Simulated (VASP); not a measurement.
# Mg3O (P6_3/mmc) in VASP: a series of runs

The runs below take Mg3O through single point, relaxation of cell and atoms, with PBE.

Program: VASP 6.6.1. These are calculated values, not measurements. Logs are shortened: lines on timing, memory, paths and dates and some standing lists are left out, and cuts for length are marked.

## Step 1: The cell of the first run

The structure is hexagonal, space group P6_3/mmc (No. 194). Conventional cell: a = 7.865 Å, b = 7.865 Å, c = 2.851 Å, α = 90.00°, β = 90.00°, γ = 120.00°. Within 2.9 Å of Mg (site symmetry mm2) lie 2 O at 2.19 Å and 4 Mg at 2.85 to 2.89 Å. Within 2.9 Å of O (site symmetry -6m2) lie 6 Mg at 2.19 Å and 2 O at 2.85 Å.

The cell was generated, and may not be a known phase.

## Step 2: Single point, PBE

File INCAR:

```
PREC = Accurate
ENCUT = 520
EDIFF = 1E-6
ISMEAR = 0
SIGMA = 0.1
LREAL = False
LASPH = True
NELM = 60
ALGO = Normal
ISIF = 2
LWAVE = False
LCHARG = True
GGA = PE
LELF = True
LVHAR = True
NBANDS = 22
```

File KPOINTS:

```
regular mesh
0
Gamma
  3 3 4
```

File POSCAR:

```
Mg3O
1.0
    7.8654657562      0.0000000037      0.0000000000
   -3.9327328813      6.8116931556      0.0000000000
    0.0000000000      0.0000000000      2.8513726593
Mg O
6 2
Direct
    0.2108739802      0.4217479604      0.2500000000
    0.2108739802      0.7891260198      0.2500000000
    0.5782520396      0.7891260198      0.2500000000
    0.7891260198      0.5782520396      0.7500000000
    0.7891260198      0.2108739802      0.7500000000
    0.4217479604      0.2108739802      0.7500000000
    0.3333333333      0.6666666667      0.7500000000
    0.6666666667      0.3333333333      0.2500000000
```

Potentials or basis: VASP PAW PBE potentials, release 64 (Mg, O).

Started as:

```bash
cat potpaw_PBE.64/Mg/POTCAR potpaw_PBE.64/O/POTCAR > POTCAR
mpirun -np 1 vasp_std > vasp.out
```

OUTCAR:

```text
PREC = Accurate
   ENCUT = 520
   EDIFF = 1E-6
   ISMEAR = 0
   LREAL = False
   LASPH = True
   NELM = 60
   ISIF = 2
   GGA = PE

 ion  position               nearest neighbor table
   1  0.211  0.422  0.250-   7 2.19   7 2.19   2 2.89   3 2.89   6 3.21   6 3.21   5 3.21   5 3.21

   2  0.211  0.789  0.250-   7 2.19   7 2.19   1 2.89   3 2.89   6 3.21   6 3.21   4 3.21   4 3.21

   3  0.578  0.789  0.250-   7 2.19   7 2.19   1 2.89   2 2.89   5 3.21   5 3.21   4 3.21   4 3.21

   4  0.789  0.578  0.750-   8 2.19   8 2.19   5 2.89   6 2.89   3 3.21   3 3.21   2 3.21   2 3.21

   5  0.789  0.211  0.750-   8 2.19   8 2.19   4 2.89   6 2.89   3 3.21   3 3.21   1 3.21   1 3.21

   6  0.422  0.211  0.750-   8 2.19   8 2.19   4 2.89   5 2.89   2 3.21   2 3.21   1 3.21   1 3.21

   7  0.333  0.667  0.750-   2 2.19   2 2.19   1 2.19   1 2.19   3 2.19   3 2.19
   8  0.667  0.333  0.250-   5 2.19   5 2.19   4 2.19   4 2.19   6 2.19   6 2.19

  LATTYP: Found a hexagonal cell.
 ALAT       =     7.8654657562
 C/A-ratio  =     0.3625179675

  Lattice vectors:

 A1 = (   7.8654657562,   0.0000000037,   0.0000000000)
 A2 = (  -3.9327328813,   6.8116931556,   0.0000000000)
 A3 = (   0.0000000000,   0.0000000000,   2.8513726593)

Analysis of symmetry for initial positions (statically):
=====================================================================
 Subroutine PRICEL returns:
 Original cell was already a primitive cell.

 Routine SETGRP: Setting up the symmetry group for a
 hexagonal supercell.

 Subroutine GETGRP returns: Found 24 space group operations
 (whereof 12 operations were pure point group operations)
 out of a pool of 24 trial point group operations.

The static configuration has the point symmetry D_3d.
 The point group associated with its full space group is D_6h.

Analysis of symmetry for dynamics (positions and initial velocities):
=====================================================================
 Subroutine PRICEL returns:
 Original cell was already a primitive cell.

 Routine SETGRP: Setting up the symmetry group for a
 hexagonal supercell.

 Subroutine GETGRP returns: Found 24 space group operations
 (whereof 12 operations were pure point group operations)
 out of a pool of 24 trial point group operations.

The dynamic configuration has the point symmetry D_3d.
 The point group associated with its full space group is D_6h.
[... 98 lines left out ...]
   NSW    =      0    number of steps for IOM
   IBRION =     -1    ionic relax: 0-MD 1-quasi-New 2-CG
   NFREE  =      0    steps in history (QN), initial steepest desc. (CG)
   ISIF   =      2    stress and relaxation
   ISYM   =      2    0-nonsym 1-usesym 2-fastsym
   POTIM  = 0.5000    time-step for ionic-motion
   TEBEG  =    0.0;   TEEND  =   0.0 temperature during run
   PSTRESS=    0.0 pullay stress
   NELECT =      24.0000    total number of electrons
   NUPDOWN=      -1.0000    fix difference up-down
   EMIN   =  10.00;   EMAX   =-10.00  energy-range for DOS
   EFERMI =   0.00;   METHOD = LEGACY
   ISMEAR =     0;   SIGMA  =   0.10  broadening in eV -4-tet -1-fermi 0-gaus
   EFERMI_NEDOS =   21; number of points for ismear=-14 and -15
   IALGO  =     38    algorithm
   IMIX   =      4    mixing-type and parameters
     AMIX     =   0.40;   BMIX     =  1.00
     AMIX_MAG =   1.60;   BMIX_MAG =  1.00
  volume/ion in A,a.u.               =      19.10       128.87
  Fermi-wavevector in a.u.,A,eV,Ry     =   0.883353  1.669294 10.616786  0.780312
  Thomas-Fermi vector in A             =   2.004107
   LORBIT       =      0    0 simple, 1 ext, 2 COOP (PROOUT), +10 PAW based schemes
   GGA     = PE    functional components
   LHFCALC =     F    Hartree Fock is set to
   AEXX    =    0.0000 exact exchange contribution
   IVDW    =     0    specifies the selected vdW correction
   LEPSILON=     F    determine dielectric tensor
   LRPA    =     F    only Hartree local field effects (RPA)
 non-spin polarized calculation
 Gauss-broadening in eV      SIGMA  =   0.10
  energy-cutoff  :      520.00
  volume of cell :      152.77
 maximum number of plane-waves:      4152
 NGX is ok and might be reduce to    60

 number of electron      23.9999994 magnetization

 Free energy of the ion-electron system (eV)
  ---------------------------------------------------
  ext. energy  EPLUGINS =         0.00000000
  ---------------------------------------------------
  free energy    TOTEN  =       -25.76971067 eV

  energy without entropy =      -25.73238504  energy(sigma->0) =      -25.75104785

 E-fermi :   2.7072     XC(G=0):  -8.5478

 val. band max:        2.6948064930   @ k =   0.3333   0.0000   0.2500
 cond. band min:       2.7234530930   @ k =   0.3333   0.3333   0.2500
 fundamental gap:      0.0286466000
 Fermi energy:         2.7072423549

 k-point     1 :       0.0000    0.0000    0.0000
  band No.  band energies     occupation
      1     -16.5671      2.00000
      2     -16.5377      2.00000
      3      -3.4790      2.00000
      4      -3.4790      2.00000
      5      -2.9814      2.00000
      6      -2.9814      2.00000
[... 214 lines left out ...]
     21       7.7859      0.00000
     22       7.7859      0.00000

------------------------ aborting loop because EDIFF is reached ----------------------------------------

  FORCE on cell =-STRESS in cart. coord.  units (eV):
  Direction    XX          YY          ZZ          XY          YZ          ZX
  --------------------------------------------------------------------------------------
  -------------------------------------------------------------------------------------
  Total       -0.0473818     -0.0473818      0.0081090     -0.0000000      0.0000000      0.0000000
  in kB       -0.4969228     -0.4969228      0.0850436     -0.0000000      0.0000000      0.0000000
  external PRESSURE =      -0.3029340 kB  Pullay stress =       0.0000000 kB

 VOLUME and BASIS-vectors are now :
 -----------------------------------------------------------------------------
  energy-cutoff  :      520.00
  volume of cell :      152.77
      direct lattice vectors                 reciprocal lattice vectors
     7.865465756  0.000000004  0.000000000     0.127138053  0.073403189  0.000000000
    -3.932732881  6.811693156  0.000000000    -0.000000000  0.146806378  0.000000000
     0.000000000  0.000000000  2.851372659     0.000000000  0.000000000  0.350708280

 POSITION                                       TOTAL-FORCE (eV/Angst)
 -----------------------------------------------------------------------------------
     -0.00000      2.87282      0.71284        -0.000000      0.044533      0.000000
     -1.44480      5.37528      0.71284         0.038567     -0.022267     -0.000000
      1.44480      5.37528      0.71284        -0.038567     -0.022267      0.000000
      3.93273      3.93888      2.13853         0.000000     -0.044533      0.000000
      5.37753      1.43641      2.13853        -0.038567      0.022267      0.000000
      2.48793      1.43641      2.13853         0.038567      0.022267     -0.000000
     -0.00000      4.54113      2.13853         0.000000      0.000000      0.000000
      3.93273      2.27056      0.71284         0.000000      0.000000      0.000000
 -----------------------------------------------------------------------------------
    total drift:                               -0.000000      0.000000     -0.000000

  FREE ENERGIE OF THE ION-ELECTRON SYSTEM (eV)
  ---------------------------------------------------
  free  energy   TOTEN  =       -25.7697106688 eV

  energy  without entropy=      -25.7323850370  energy(sigma->0) =      -25.75104785
```

Run time: 19 s. Hardware: 1 thread of Intel Xeon 6975P-C (Granite Rapids), shared host; peak memory 0.27 GiB.

Results:

```
Free energy            : -25.7697 eV
Pressure               : 0.0 GPa
Largest force          : 0.045 eV/Å
Band gap on the k mesh : zero (bands 12 and 13 overlap by 2.43 eV)
```

Forces on the atoms (eV/Å):
```
Mg   0.000  0.045  0.000
Mg   0.039 -0.022  0.000
Mg  -0.039 -0.022  0.000
Mg   0.000 -0.045  0.000
Mg  -0.039  0.022  0.000
Mg   0.039  0.022  0.000
O    0.000  0.000  0.000
O    0.000  0.000  0.000
```

Levels at points of the mesh, in eV from the Fermi level:
| k point | band 10 | band 11 | band 12 | band 13 | band 14 | band 15 | band 16 | band 17 |
| --- | --- | --- | --- | --- | --- | --- | --- | --- |
| (0.00, 0.00, 0.00) | -2.34 | -2.34 | -0.97 | -0.97 | 0.10 | 1.31 | 1.92 | 3.05 |
| (0.00, 0.00, 0.50) | -0.52 | 1.37 | 1.37 | 1.37 | 1.37 | 1.75 | 1.75 | 1.75 |

Caveat: the k points lie up to 0.55 Å⁻¹ apart, too coarse for converged energies and pressures of a metal.

## Step 3: Single point, PBE

This run uses another cell than the first one, of 20.02 Å³/atom.

File INCAR:

```
SYSTEM = Mg3O
PREC     = Accurate       ! precision mode
ENCUT    = 520            ! plane-wave cutoff, eV
EDIFF    = 1E-6           ! SCF threshold, eV
ISMEAR   = 0              ! smearing method
SIGMA    = 0.1            ! smearing width, eV
LREAL    = .False.        ! projectors in reciprocal space
LASPH    = .True.         ! aspherical terms in the spheres
NELM     = 100            ! most SCF steps
ALGO     = Normal         ! electronic algorithm
ISIF     = 2              ! what is computed and relaxed
LWAVE    = .False.        ! write WAVECAR
LCHARG   = .False.        ! write CHGCAR
GGA      = PE             ! functional
NBANDS   = 22             ! bands
```

File KPOINTS:

```
regular mesh
0
Gamma
  3 3 4
  0 0 0
```

File POSCAR:

```
Mg3O
1.0
    6.1825844700      0.0000000000      0.0000000000
   -3.0912922400      5.3542752100      0.0000000000
    0.0000000000      0.0000000000      4.8379384300
Mg O
6 2
Direct
    0.1666284800      0.3332569600      0.2500000000
    0.1666284800      0.8333715200      0.2500000000
    0.6667430400      0.8333715200      0.2500000000
    0.8333715200      0.6667430400      0.7500000000
    0.8333715200      0.1666284800      0.7500000000
    0.3332569600      0.1666284800      0.7500000000
    0.3333333300      0.6666666700      0.7500000000
    0.6666666700      0.3333333300      0.2500000000
```

Potentials or basis: VASP PAW PBE potentials, release 64 (Mg, O).

Started as:

```bash
cat potpaw_PBE.64/Mg/POTCAR potpaw_PBE.64/O/POTCAR > POTCAR
mpirun -np 1 vasp_std > vasp.out
```

Run time: 26 s. Hardware: 1 thread of Intel Xeon 6975P-C (Granite Rapids), shared host; peak memory 0.26 GiB.

Results (log left out):

```yaml
Free_energy: -19.1658 eV
Pressure: -4.5 GPa
Largest_force: 0.556 eV/Å
Band_gap_on_the_k_mesh: zero (bands 12 and 13 overlap by 0.52 eV)
```

Forces in eV/Å, atoms in the order of the input:
```
Mg   0.000  0.556  0.000
Mg   0.481 -0.278  0.000
Mg  -0.481 -0.278  0.000
Mg   0.000 -0.556  0.000
Mg  -0.481  0.278  0.000
Mg   0.481  0.278  0.000
O    0.000  0.000  0.000
O    0.000  0.000  0.000
```

Stress tensor (GPa, compression positive):
```
-4.02  0.00  0.00
 0.00 -4.02  0.00
 0.00  0.00 -5.49
```

Levels at points of the mesh, in eV from the Fermi level:
| k point | band 8 | band 9 | band 10 | band 11 | band 12 | band 13 | band 14 | band 15 | band 16 | band 17 |
| --- | --- | --- | --- | --- | --- | --- | --- | --- | --- | --- |
| (0.00, 0.00, 0.00) | -3.06 | -2.37 | -1.17 | -0.78 | -0.42 | -0.42 | 0.52 | 1.73 | 1.73 | 1.81 |
| (0.00, 0.00, 0.50) | -2.96 | -2.50 | -2.50 | 0.09 | 0.09 | 0.09 | 0.09 | 1.02 | 1.02 | 2.37 |

Caveat: the k points lie up to 0.39 Å⁻¹ apart, too coarse for converged energies and pressures of a metal; semilocal functionals underestimate gaps, and a narrow one can read as zero.

(Part 1 of 2 ends here.)

The gap in the log of VASP goes by the Fermi energy; the results here count the filled bands.